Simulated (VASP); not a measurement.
# Ba2Al (Fd-3m) in VASP: notebook, part 2 of 2

VASP 6.6.1. The steps go on from the part before.

## Step 4: Relaxation of cell and atoms, PBE

File INCAR:

```
SYSTEM = Ba2Al
ALGO = Fast ; EDIFF = 1E-7
EDIFFG = -0.04 ; ENCUT = 600
GGA = PE ; IBRION = 2
ISIF = 3 ; ISMEAR = 0
LASPH = .True. ; LCHARG = .False.
LREAL = .False. ; LWAVE = .False.
NELM = 80 ; NSW = 90
PREC = Accurate ; SIGMA = 0.1
```

File KPOINTS:

```
k-points
0
Gamma
  4 4 4
  0 0 0
```

File POSCAR:

```
Ba2Al
1.0
    0.0000000000      4.5003009164      4.5003009164
    4.5003009164      0.0000000000      4.5003009164
    4.5003009164      4.5003009164      0.0000000000
Ba Al
4 2
Direct
    0.6250000000      0.6250000000      0.6250000000
    0.1250000000      0.6250000000      0.6250000000
    0.6250000000      0.6250000000      0.1250000000
    0.6250000000      0.1250000000      0.6250000000
    0.0000000000      0.0000000000      0.0000000000
    0.2500000000      0.2500000000      0.2500000000
```

Potentials or basis: VASP PAW PBE potentials, release 64 (Ba_sv, Al).

Started as:

```
$ cat potpaw_PBE.64/Ba_sv/POTCAR potpaw_PBE.64/Al/POTCAR > POTCAR
$ mpirun -np 1 vasp_std > vasp.out
```

OUTCAR:

```text
SYSTEM = Ba2Al
   EDIFF = 1E-7
   EDIFFG = -0.04
   ENCUT = 600
   GGA = PE
   IBRION = 2
   ISIF = 3
   ISMEAR = 0
   LASPH = .True.
   LREAL = .False.
   NELM = 80
   NSW = 90
   PREC = Accurate

 ion  position               nearest neighbor table
   1  0.625  0.625  0.625-   2 3.18   3 3.18   4 3.18   3 3.18   4 3.18   2 3.18   6 3.73   5 3.73
                             6 3.73   5 3.73   6 3.73   5 3.73
   2  0.125  0.625  0.625-   1 3.18   3 3.18   4 3.18   1 3.18   3 3.18   4 3.18   6 3.73   5 3.73
                             5 3.73   6 3.73   5 3.73   6 3.73
   3  0.625  0.625  0.125-   1 3.18   1 3.18   2 3.18   4 3.18   4 3.18   2 3.18   6 3.73   5 3.73
                             6 3.73   5 3.73   6 3.73   5 3.73
   4  0.625  0.125  0.625-   1 3.18   3 3.18   1 3.18   2 3.18   3 3.18   2 3.18   6 3.73   5 3.73
                             6 3.73   5 3.73   6 3.73   5 3.73
   5  0.000  0.000  0.000-   2 3.73   3 3.73   4 3.73   1 3.73   2 3.73   3 3.73   1 3.73   2 3.73
                             4 3.73   1 3.73   3 3.73   4 3.73
   6  0.250  0.250  0.250-   2 3.73   3 3.73   4 3.73   1 3.73   2 3.73   4 3.73   1 3.73   2 3.73
                             3 3.73   1 3.73   3 3.73   4 3.73

  LATTYP: Found a face centered cubic cell.
 ALAT       =     9.0006018328

  Lattice vectors:

 A1 = (   0.0000000000,   4.5003009164,   4.5003009164)
 A2 = (   4.5003009164,   0.0000000000,   4.5003009164)
 A3 = (   4.5003009164,   4.5003009164,   0.0000000000)

Analysis of symmetry for initial positions (statically):
=====================================================================
[... 156 lines left out ...]
   NGX = 25   NGY = 25   NGZ = 25

--------------------------------------- Ionic step        1  -------------------------------------------

 number of electron      46.0000000 magnetization

 Free energy of the ion-electron system (eV)
  ---------------------------------------------------
  ext. energy  EPLUGINS =         0.00000000
  ---------------------------------------------------
  free energy    TOTEN  =        -9.76572553 eV

  energy without entropy =       -9.71072577  energy(sigma->0) =       -9.73822565

 E-fermi :   4.2917     XC(G=0):  -9.4590

 val. band max:        4.2910544013   @ k =   0.5000   0.2500   0.0000
 cond. band min:       4.3016178146   @ k =   0.2500   0.0000   0.0000
 fundamental gap:      0.0105634133
 Fermi energy:         4.2917012674

 k-point     1 :       0.0000    0.0000    0.0000
  band No.  band energies     occupation
      1     -24.8472      2.00000
      2     -23.7749      2.00000
      3     -23.7749      2.00000
      4     -23.7749      2.00000
      5     -12.7825      2.00000
      6     -10.7555      2.00000
[... 388 lines left out ...]
--------------------------------------- Ionic step        5  -------------------------------------------

 number of electron      46.0000001 magnetization

 Free energy of the ion-electron system (eV)
  ---------------------------------------------------
  ext. energy  EPLUGINS =         0.00000000
  ---------------------------------------------------
  free energy    TOTEN  =       -11.54437145 eV

  energy without entropy =      -11.49555003  energy(sigma->0) =      -11.51996074

 E-fermi :   2.3929     XC(G=0):  -8.1096

 val. band max:        2.3732956468   @ k =   0.5000   0.0000   0.0000
 cond. band min:       2.4347405152   @ k =   0.5000   0.2500   0.0000
 fundamental gap:      0.0614448685
 Fermi energy:         2.3928514827

 k-point     1 :       0.0000    0.0000    0.0000
  band No.  band energies     occupation
      1     -26.4622      2.00000
      2     -26.1207      2.00000
      3     -26.1207      2.00000
      4     -26.1207      2.00000
      5     -13.0840      2.00000
      6     -12.0774      2.00000
[... 262 lines left out ...]
  FREE ENERGIE OF THE ION-ELECTRON SYSTEM (eV)
  ---------------------------------------------------
  free  energy   TOTEN  =       -11.5443714520 eV

  energy  without entropy=      -11.4955500341  energy(sigma->0) =      -11.51996074

 reached required accuracy - stopping structural energy minimisation
```

Wall time 12 min (1 thread of Intel Xeon Platinum 8259CL at 2.50GHz (Skylake/Cascade Lake), shared host); peak memory 0.42 GiB.

Results:

```yaml
Free_energy: -11.5444 eV
Relaxed_volume: 43.48 Å³/atom
Relaxed_cell: a = 7.172 Å, b = 7.172 Å, c = 7.172 Å, α = 60.00°, β = 60.00°, γ = 60.00°
Space_group_after_relaxing_to_0.1_Å: Fd-3m (No. 227)
Energy_gained_by_relaxing: 296.4 meV/atom
Ionic_steps: 5
Pressure_after_relaxing: 0.0 GPa
Band_gap_on_the_k_mesh: zero (bands 23 and 24 overlap by 0.54 eV)
```

Step by step:
```csv
step,energy change (eV),largest force (eV/Å),pressure (GPa),volume (Å³)
1,0.0000,0.0000,10.58,182.29
2,-1.7136,0.0000,1.14,240.52
3,-1.7663,0.0000,0.46,251.24
4,-1.7548,0.0000,-0.54,273.64
5,-1.7786,0.0000,-0.03,260.88
```

Final structure:
```cif
data_structure
_symmetry_space_group_name_H-M 'P 1'
_symmetry_Int_Tables_number 1
_cell_length_a 7.1722
_cell_length_b 7.1722
_cell_length_c 7.1722
_cell_angle_alpha 60.000
_cell_angle_beta 60.000
_cell_angle_gamma 60.000
_cell_volume 260.88
loop_
_atom_site_label
_atom_site_type_symbol
_atom_site_fract_x
_atom_site_fract_y
_atom_site_fract_z
_atom_site_occupancy
Ba1 Ba 0.62500 0.62500 0.62500 1
Ba2 Ba 0.12500 0.62500 0.62500 1
Ba3 Ba 0.62500 0.62500 0.12500 1
Ba4 Ba 0.62500 0.12500 0.62500 1
Al1 Al 0.00000 0.00000 0.00000 1
Al2 Al 0.25000 0.25000 0.25000 1
```

Caveat: the volume moved by over 15 % at a fixed basis, so the end points are rough; spin-orbit coupling is left out, which moves the levels of the heavy elements.

## Step 5: Single point, PBE

This run uses another cell than the first one, of 42.14 Å³/atom.

File INCAR:

```
SYSTEM = Ba2Al
PREC     = Accurate       ! precision mode
ENCUT    = 520            ! plane-wave cutoff, eV
EDIFF    = 1E-6           ! SCF threshold, eV
ISMEAR   = 0              ! smearing method
SIGMA    = 0.1            ! smearing width, eV
LREAL    = .FALSE.        ! projectors in reciprocal space
LASPH    = .TRUE.         ! aspherical terms in the spheres
NELM     = 80             ! most SCF steps
ALGO     = Fast           ! electronic algorithm
ISIF     = 2              ! what is computed and relaxed
LWAVE    = .FALSE.        ! write WAVECAR
LCHARG   = .FALSE.        ! write CHGCAR
GGA      = PE             ! functional
NBANDS   = 32             ! bands
```

File KPOINTS:

```
regular mesh
0
G
  8 8 8
  0 0 0
```

File POSCAR:

```
Ba2Al
1.0
    0.0000000000      5.0188613168      5.0188613168
    5.0188613168      0.0000000000      5.0188613168
    5.0188613168      5.0188613168      0.0000000000
Ba Al
4 2
Direct
    0.1250000000      0.1250000000      0.1250000000
    0.6250000000      0.1250000000      0.1250000000
    0.1250000000      0.1250000000      0.6250000000
    0.1250000000      0.6250000000      0.1250000000
    0.5000000000      0.5000000000      0.5000000000
    0.7500000000      0.7500000000      0.7500000000
```

Started as:

```
$ cat potpaw_PBE.64/Ba_sv/POTCAR potpaw_PBE.64/Al/POTCAR > POTCAR
$ mpirun -np 1 vasp_std > vasp.out
```

Run time: 7.4 min. Hardware: 1 thread of Intel Xeon Platinum 8259CL at 2.50GHz (Skylake/Cascade Lake), shared host; peak memory 0.5 GiB.

Results (log left out):

| Quantity | Value |
| --- | --- |
| Free energy | -11.5222 eV |
| Pressure | 0.4 GPa |
| Band gap on the k mesh | zero (bands 23 and 24 overlap by 0.65 eV) |

Levels at points of the mesh, in eV from the Fermi level:
| k point | band 20 | band 21 | band 22 | band 23 | band 24 | band 25 | band 26 | band 27 |
| --- | --- | --- | --- | --- | --- | --- | --- | --- |
| (0.00, 0.00, 0.00) | -1.31 | -1.31 | -1.31 | -0.24 | -0.24 | -0.24 | 0.83 | 0.83 |
| (0.50, 0.00, 0.00) | -0.69 | -0.50 | -0.50 | 0.00 | 0.00 | 0.59 | 0.59 | 1.16 |
| (0.50, 0.50, 0.00) | -0.66 | -0.47 | -0.47 | 0.04 | 0.04 | 0.23 | 0.23 | 1.70 |

Caveat: spin-orbit coupling is left out, which moves the levels of the heavy elements.

## Step 6: The runs side by side

```csv
task,cell,k mesh,cutoff (eV),gap on the mesh (eV),pressure (GPa)
single point,"a = 6.364 Å, angles 60.0°, 6 atoms",4 × 4 × 4,520,none,10.6
single point,"a = 7.026 Å, angles 60.0°, 6 atoms",4 × 4 × 4,520,none,0.8
relaxation of cell and atoms,"relaxed from a = 6.364 Å, angles 60.0°, 6 atoms",4 × 4 × 4,600,none,0.0
single point,"a = 7.098 Å, angles 60.0°, 6 atoms",8 × 8 × 8,520,none,0.4
```

Alike in all rows: level PBE; potentials or basis VASP PAW PBE potentials, release 64 (Ba_sv, Al); no spin polarisation; smearing gaussian 0.1 eV.

Caveats: spin-orbit coupling is left out, which moves the levels of the heavy elements; the cell stands under pressure (at least some runs); the volume moved by over 15 % at a fixed basis, so the end points are rough (at least some runs).

Absolute energies hang on the potentials; compare differences alone.

The gap in the log of VASP goes by the Fermi energy; the results here count the filled bands.